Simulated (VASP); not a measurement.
# SnO (P2_1) in VASP: further runs

Runs on SnO. Level: PBE+D3(BJ). Tasks: single point.

Program: VASP 6.6.1. These are calculated values, not measurements. Logs are shortened: lines on timing, memory, paths and dates and some standing lists are left out, and cuts for length are marked.

## Step 1: The cell of the first run

The structure is monoclinic, space group P2_1 (No. 4). The conventional cell has a = 3.473 Å, b = 3.912 Å, c = 5.936 Å, α = 90.00°, β = 94.42°, γ = 90.00°. Sn (site symmetry 1) has 3 O at 2.18 to 2.26 Å within 2.9 Å. Within 2.9 Å of O (site symmetry 1) lie 3 Sn at 2.18 to 2.26 Å and 2 O at 2.90 Å.

## Step 2: Single point, PBE+D3(BJ)

INCAR reads:

```
  ALGO = Normal
  EDIFF = 1E-6
  ENCUT = 600
  GGA = PE
  GGA_COMPAT = False
  ISIF = 2
  ISMEAR = 0
  IVDW = 12
  LASPH = True
  LCHARG = True
  LELF = True
  LREAL = False
  LVHAR = True
  LWAVE = False
  NBANDS = 28
  NELM = 120
  PREC = Accurate
  SIGMA = 0.05
```

KPOINTS reads:

```
k-points
0
Gamma
  8 6 8
```

POSCAR reads:

```
SnO
1.0
    3.4703534150     -0.1339000064      0.0000000000
   -0.2288823012      5.9320570414      0.0000000000
    0.0000000000      0.0000000000      3.9124910623
Sn O
2 2
Direct
    0.0000000000      0.2345104856      0.5269946555
    0.5000000000      0.7654895144      0.0269946555
    0.0000000000      0.8836051479      0.7230063445
    0.5000000000      0.1163948521      0.2230063445
```

Potentials or basis: VASP PAW PBE potentials, release 64 (Sn_d, O).

Run with:

```bash
$ cat potpaw_PBE.64/Sn_d/POTCAR potpaw_PBE.64/O/POTCAR > POTCAR
$ mpirun -np 1 vasp_std > vasp.out
```

OUTCAR:

```text
EDIFF = 1E-6
   ENCUT = 600
   GGA = PE
   ISIF = 2
   ISMEAR = 0
   IVDW = 12
   LASPH = True
   LREAL = False
   NELM = 120
   PREC = Accurate
 IVDW          = 12

 ion  position               nearest neighbor table
   1  0.000  0.235  0.527-   4 2.18   3 2.22   4 2.26   2 3.72   2 3.72
   2  0.500  0.765  0.027-   3 2.18   4 2.22   3 2.26   1 3.72   1 3.72
   3  0.000  0.884  0.723-   2 2.18   1 2.22   2 2.26
   4  0.500  0.116  0.223-   1 2.18   2 2.22   1 2.26

  LATTYP: Found a simple monoclinic cell.
 ALAT       =     3.4729356511
 B/A-ratio  =     1.1265659532
 C/A-ratio  =     1.7093524296
 COS(beta)  =    -0.0770532259

  Lattice vectors:

 A1 = (   3.4703534150,  -0.1339000064,   0.0000000000)
 A2 = (   0.0000000000,   0.0000000000,  -3.9124910623)
 A3 = (  -0.2288823012,   5.9320570414,   0.0000000000)

Analysis of symmetry for initial positions (statically):
=====================================================================
 Subroutine PRICEL returns:
 Original cell was already a primitive cell.

 Routine SETGRP: Setting up the symmetry group for a
 simple monoclinic supercell.

 Subroutine GETGRP returns: Found  2 space group operations
 (whereof  1 operations were pure point group operations)
 out of a pool of  4 trial point group operations.

The static configuration has the point symmetry C_1 .
 The point group associated with its full space group is C_2 .

Analysis of symmetry for dynamics (positions and initial velocities):
=====================================================================
 Subroutine PRICEL returns:
 Original cell was already a primitive cell.

 Routine SETGRP: Setting up the symmetry group for a
 simple monoclinic supercell.

 Subroutine GETGRP returns: Found  2 space group operations
 (whereof  1 operations were pure point group operations)
 out of a pool of  4 trial point group operations.

The dynamic configuration has the point symmetry C_1 .
 The point group associated with its full space group is C_2 .

 Subroutine INISYM returns: Found  2 space group operations
 (whereof  1 operations are pure point group operations),
 and found     1 'primitive' translations

----------------------------------------------------------------------------------------

                                     Primitive cell

  volume of cell :      80.4239

  direct lattice vectors                    reciprocal lattice vectors
     3.470353415 -0.133900006  0.000000000     0.288584712  0.011134743  0.000000000
    -0.228882301  5.932057041  0.000000000     0.006514013  0.168826924  0.000000000
     0.000000000  0.000000000  3.912491062     0.000000000  0.000000000  0.255591638

  length of vectors
     3.472935651  5.936470993  3.912491062     0.288799444  0.168952545  0.255591638

  position of ions in fractional coordinates (direct lattice)
     0.000000000  0.234510486  0.526994655
     0.500000000  0.765489514  0.026994655
     0.000000000  0.883605148  0.723006345
     0.500000000  0.116394852  0.223006345

  ion indices of the primitive-cell ions
   primitive index   ion index
                 1           1
                 2           2
                 3           3
                 4           4

----------------------------------------------------------------------------------------

 KPOINTS: k-points

Automatic generation of k-mesh.
 Grid dimensions read from file:
 generate k-points for:    8    6    8

 Generating k-lattice:

  Cartesian coordinates                     Fractional coordinates (reciprocal lattice)
     0.036073089  0.001391843  0.000000000     0.125000000  0.000000000  0.000000000
     0.001085669  0.028137821  0.000000000     0.000000000  0.166666667  0.000000000
     0.000000000  0.000000000  0.031948955     0.000000000  0.000000000  0.125000000

  Length of vectors
     0.036099930  0.028158758  0.031948955

  Shift w.r.t. Gamma in fractional coordinates (k-lattice)
     0.000000000  0.000000000  0.000000000

 Subroutine IBZKPT returns following result:
 ===========================================

 Found    130 irreducible k-points:

 Following reciprocal coordinates:
            Coordinates               Weight
  0.000000  0.000000  0.000000      1.000000
  0.125000  0.000000  0.000000      2.000000
  0.250000  0.000000  0.000000      2.000000
  0.375000  0.000000  0.000000      2.000000
  0.500000  0.000000  0.000000      1.000000
 -0.000000  0.166667  0.000000      2.000000
[... 16 lines left out ...]
  0.125000  0.500000  0.000000      2.000000
  0.250000  0.500000  0.000000      2.000000
 [... further k-points ...]
   k-points           NKPTS =    130   k-points in BZ     NKDIM =    130   number of bands    NBANDS=     28
   number of dos      NEDOS =    301   number of ions     NIONS =      4
   total plane-waves  NPLWV =  43008
   dimension x,y,z NGX =    28 NGY =   48 NGZ =   32
   dimension x,y,z NGXF=    56 NGYF=   96 NGZF=   64
   ions per type =               2   2
   NGX,Y,Z   is equivalent  to a cutoff of  13.40, 13.44, 13.60 a.u.
   NGXF,Y,Z  is equivalent  to a cutoff of  26.81, 26.88, 27.19 a.u.
 SYSTEM =  unknown system
   PREC   = accura    normal or accurate (medium, high low for compatibility)
   ISTART =      0    job   : 0-new  1-cont  2-samecut
   ICHARG =      2    charge: 1-file 2-atom 10-const
   ISPIN  =      1    spin polarized calculation?
   LNONCOLLINEAR =      F non collinear calculations
   LSORBIT =      F    spin-orbit coupling
   LASPH  =      T    aspherical Exc in radial PAW
   ENCUT  =  600.0 eV  44.10 Ry    6.64 a.u.   6.94 11.86  7.81*2*pi/ulx,y,z
   NELM   =    120;   NELMIN=  2; NELMDL= -5     # of ELM steps
   EDIFF  = 0.1E-05   stopping-criterion for ELM
   LREAL  =      F    real-space projection
[... 7 lines left out ...]
   TEBEG  =    0.0;   TEEND  =   0.0 temperature during run
   PSTRESS=    0.0 pullay stress
   NELECT =      40.0000    total number of electrons
   NUPDOWN=      -1.0000    fix difference up-down
   EMIN   =  10.00;   EMAX   =-10.00  energy-range for DOS
   EFERMI =   0.00;   METHOD = LEGACY
   ISMEAR =     0;   SIGMA  =   0.05  broadening in eV -4-tet -1-fermi 0-gaus
   EFERMI_NEDOS =   21; number of points for ismear=-14 and -15
   IALGO  =     38    algorithm
   IMIX   =      4    mixing-type and parameters
     AMIX     =   0.40;   BMIX     =  1.00
     AMIX_MAG =   1.60;   BMIX_MAG =  1.00
  volume/ion in A,a.u.               =      20.11       135.68
  Fermi-wavevector in a.u.,A,eV,Ry     =   1.297079  2.451124 22.890626  1.682414
  Thomas-Fermi vector in A             =   2.428494
   LORBIT       =      0    0 simple, 1 ext, 2 COOP (PROOUT), +10 PAW based schemes
   GGA     = PE    functional components
   LHFCALC =     F    Hartree Fock is set to
   AEXX    =    0.0000 exact exchange contribution
   IVDW    =    12    specifies the selected vdW correction
   LEPSILON=     F    determine dielectric tensor
   LRPA    =     F    only Hartree local field effects (RPA)
 non-spin polarized calculation
 Gauss-broadening in eV      SIGMA  =   0.05
  energy-cutoff  :      600.00
  volume of cell :       80.42
 maximum number of plane-waves:      2728
   NGX = 13   NGY = 23   NGZ = 15

 number of electron      39.9999999 magnetization

 Free energy of the ion-electron system (eV)
  ---------------------------------------------------
  ext. energy  EPLUGINS =         0.00000000
  ---------------------------------------------------
  free energy    TOTEN  =       -22.31603657 eV

  energy without entropy =      -22.31603657  energy(sigma->0) =      -22.31603657

 E-fermi :   5.0230     XC(G=0):  -9.5972

 val. band max:        4.7811986605   @ k =   0.0000   0.0000   0.0000
 cond. band min:       6.1820041036   @ k =   0.3750   0.5000   0.0000
 fundamental gap:      1.4008054431
 Fermi energy:         5.0229744965

 k-point     1 :       0.0000    0.0000    0.0000
  band No.  band energies     occupation
      1     -16.2572      2.00000
      2     -16.0690      2.00000
      3     -16.0260      2.00000
      4     -15.9903      2.00000
      5     -15.9801      2.00000
      6     -15.9382      2.00000
[... 20 lines left out ...]
     27      13.7021      0.00000
     28      14.3318      0.00000

 k-point     2 :       0.1250    0.0000    0.0000
  band No.  band energies     occupation
      1     -16.2508      2.00000
      2     -16.0610      2.00000
      3     -16.0223      2.00000
      4     -16.0074      2.00000
      5     -15.9813      2.00000
      6     -15.9401      2.00000
[... 20 lines left out ...]
     27      13.6913      0.00000
     28      14.8053      0.00000

 k-point     3 :       0.2500    0.0000    0.0000
  band No.  band energies     occupation
      1     -16.2427      2.00000
      2     -16.0991      2.00000
      3     -16.0081      2.00000
      4     -16.0029      2.00000
      5     -15.9849      2.00000
      6     -15.9459      2.00000
[... 20 lines left out ...]
     27      13.6000      0.00000
     28      14.8810      0.00000

 k-point     4 :       0.3750    0.0000    0.0000
  band No.  band energies     occupation
      1     -16.2400      2.00000
      2     -16.1702      2.00000
      3     -15.9907      2.00000
      4     -15.9885      2.00000
      5     -15.9785      2.00000
      6     -15.9557      2.00000
[... 578 lines left out ...]
     27      13.4257      0.00000
     28      15.1797      0.00000

 k-point    23 :       0.1250    0.5000    0.0000
  band No.  band energies     occupation
      1     -16.2457      2.00000
      2     -16.0628      2.00000
      3     -16.0188      2.00000
      4     -16.0066      2.00000
      5     -15.9818      2.00000
      6     -15.9446      2.00000
[... 20 lines left out ...]
     27      13.5680      0.00000
     28      15.2106      0.00000

 k-point    24 :       0.2500    0.5000    0.0000
  band No.  band energies     occupation
      1     -16.2427      2.00000
      2     -16.0989      2.00000
      3     -16.0084      2.00000
      4     -16.0038      2.00000
      5     -15.9831      2.00000
      6     -15.9481      2.00000
[... 20 lines left out ...]
     27      13.8245      0.00000
     28      14.7970      0.00000

 [... further k-points ...]

------------------------ aborting loop because EDIFF is reached ----------------------------------------

 Edisp (eV)   -0.82711

 E8    (eV) :    -0.3612

  FORCE on cell =-STRESS in cart. coord.  units (eV):
  Direction    XX          YY          ZZ          XY          YZ          ZX
  --------------------------------------------------------------------------------------
  -------------------------------------------------------------------------------------
  Total      -3.12712    -3.08708    -1.78197     1.08651     0.00000     0.00000
  in kB     -62.29746   -61.49971   -35.49980    21.64501     0.00000     0.00000
  external pressure =      -53.10 kB  Pullay stress =        0.00 kB

 VOLUME and BASIS-vectors are now :
 -----------------------------------------------------------------------------
  energy-cutoff  :      600.00
  volume of cell :       80.42
      direct lattice vectors                 reciprocal lattice vectors
     3.470353415 -0.133900006  0.000000000     0.288584712  0.011134743  0.000000000
    -0.228882301  5.932057041  0.000000000     0.006514013  0.168826924  0.000000000
     0.000000000  0.000000000  3.912491062     0.000000000  0.000000000  0.255591638

 POSITION                                       TOTAL-FORCE (eV/Angst)
 -----------------------------------------------------------------------------------
     -0.05368      1.39113      2.06186         0.256806     -0.882453     -0.168290
      1.55997      4.47398      0.10562        -0.256806      0.882453     -0.168290
     -0.20224      5.24160      2.82876        -0.161450      0.109268      0.168290
      1.70854      0.62351      0.87251         0.161450     -0.109268      0.168290
 -----------------------------------------------------------------------------------
    total drift:                               -0.000000      0.000000      0.000107

  FREE ENERGIE OF THE ION-ELECTRON SYSTEM (eV)
  ---------------------------------------------------
  free  energy   TOTEN  =       -23.1431514958 eV

  energy  without entropy=      -23.1431514958  energy(sigma->0) =      -23.14315150
```

Wall time 5.9 min (1 thread of Oxide Virtual Turin-like, shared host); peak memory 0.38 GiB.

Results:

* Free energy: -23.1432 eV
* Pressure: -5.3 GPa
* Largest force: 0.934 eV/Å
* Band gap on the k mesh: 1.40 eV (least direct gap 2.02 eV)
* Dispersion energy per atom: -0.207 eV

Forces in eV/Å, atoms in the order of the input:
```
Sn   0.257 -0.882 -0.168
Sn  -0.257  0.882 -0.168
O   -0.161  0.109  0.168
O    0.161 -0.109  0.168
```

Stress tensor (GPa, compression positive):
```
-6.23  2.16  0.00
 2.16 -6.15  0.00
 0.00  0.00 -3.55
```

Levels at points of the mesh, in eV from the valence-band top:
```tsv
k point	band 18	band 19	band 20	band 21	band 22	band 23
(0.00, 0.00, 0.00)	-2.35	-1.76	0.00	2.98	3.38	5.93
(0.50, 0.00, 0.00)	-2.18	-1.46	-0.96	2.52	2.64	5.30
(0.00, 0.50, 0.00)	-2.38	-1.49	-1.26	3.34	4.40	4.69
(0.50, 0.50, 0.00)	-2.21	-1.34	-0.81	1.75	2.07	5.90
(0.00, 0.00, 0.50)	-2.87	-1.22	-1.22	2.24	2.24	5.18
(0.50, 0.00, 0.50)	-3.20	-1.17	-1.17	2.27	2.27	4.43
(0.00, 0.50, 0.50)	-2.63	-1.33	-1.33	1.80	1.80	5.58
(0.50, 0.50, 0.50)	-3.38	-0.58	-0.58	2.50	2.50	3.90
```

Caveat: the cell stands under tension; spin-orbit coupling is left out, which moves the levels of the heavy elements. A k mesh can miss the band edges.

## Step 3: Single point, PBE+D3(BJ)

INCAR reads:

```
SYSTEM = SnO
PREC     = Accurate       ! precision mode
ENCUT    = 600            ! plane-wave cutoff, eV
EDIFF    = 1E-6           ! SCF threshold, eV
ISMEAR   = 0              ! smearing method
SIGMA    = 0.05           ! smearing width, eV
LREAL    = .False.        ! projectors in reciprocal space
LASPH    = .True.         ! aspherical terms in the spheres
NELM     = 120            ! most SCF steps
ALGO     = Normal         ! electronic algorithm
ISIF     = 2              ! what is computed and relaxed
LWAVE    = .False.        ! write WAVECAR
LCHARG   = .True.         ! write CHGCAR
GGA      = PE             ! functional
IVDW     = 12             ! dispersion correction
LELF     = .True.         ! ELF
LVHAR    = .True.       
NBANDS   = 28             ! bands
GGA_COMPAT= .False.
```

KPOINTS reads:

```
regular mesh
0
Gamma
  8 6 8
  0 0 0
```

Edit POSCAR of step 2 so:

```diff
@@ -2,4 +2,4 @@
 1.0
-    3.4703534150     -0.1339000064      0.0000000000
-   -0.2288823012      5.9320570414      0.0000000000
+    3.4703534150     -0.0892108792      0.0000000000
+   -0.1524928332      5.9320570414      0.0000000000
     0.0000000000      0.0000000000      3.9124910623
```

Potentials or basis: VASP PAW PBE potentials, release 64 (Sn_d, O).

Run with:

```bash
$ cat potpaw_PBE.64/Sn_d/POTCAR potpaw_PBE.64/O/POTCAR > POTCAR
$ mpirun -np 1 vasp_std > vasp.out
```

It took 5.8 min on 1 thread of Oxide Virtual Turin-like, shared host; peak memory 0.38 GiB.

It converged, with:

| Property | Result |
| --- | --- |
| Free energy | -23.1640 eV |
| Pressure | -5.4 GPa |
| Largest force | 0.942 eV/Å |
| Band gap on the k mesh | 1.41 eV (least direct gap 2.07 eV) |
| Dispersion energy per atom | -0.207 eV |

Forces in eV/Å, atoms in the order of the input:
```
Sn   0.171 -0.908 -0.184
Sn  -0.171  0.908 -0.184
O   -0.109  0.108  0.184
O    0.109 -0.108  0.184
```

Stress tensor (GPa, compression positive):
```
-6.33  1.44  0.00
 1.44 -6.23  0.00
 0.00  0.00 -3.71
```

Levels at points of the mesh, in eV from the valence-band top:
| k point | band 18 | band 19 | band 20 | band 21 | band 22 | band 23 |
| --- | --- | --- | --- | --- | --- | --- |
| (0.00, 0.00, 0.00) | -2.34 | -1.75 | 0.00 | 3.00 | 3.40 | 5.96 |
| (0.50, 0.00, 0.00) | -2.18 | -1.37 | -1.03 | 2.55 | 2.63 | 5.35 |
| (0.00, 0.50, 0.00) | -2.37 | -1.48 | -1.26 | 3.35 | 4.42 | 4.74 |
| (0.50, 0.50, 0.00) | -2.21 | -1.24 | -0.88 | 1.82 | 2.04 | 5.99 |
| (0.00, 0.00, 0.50) | -2.85 | -1.22 | -1.22 | 2.25 | 2.25 | 5.21 |
| (0.50, 0.00, 0.50) | -3.18 | -1.17 | -1.17 | 2.26 | 2.26 | 4.46 |
| (0.00, 0.50, 0.50) | -2.62 | -1.32 | -1.32 | 1.81 | 1.81 | 5.59 |
| (0.50, 0.50, 0.50) | -3.38 | -0.56 | -0.56 | 2.50 | 2.50 | 3.94 |

Caveat: the cell stands under tension; spin-orbit coupling is left out, which moves the levels of the heavy elements.
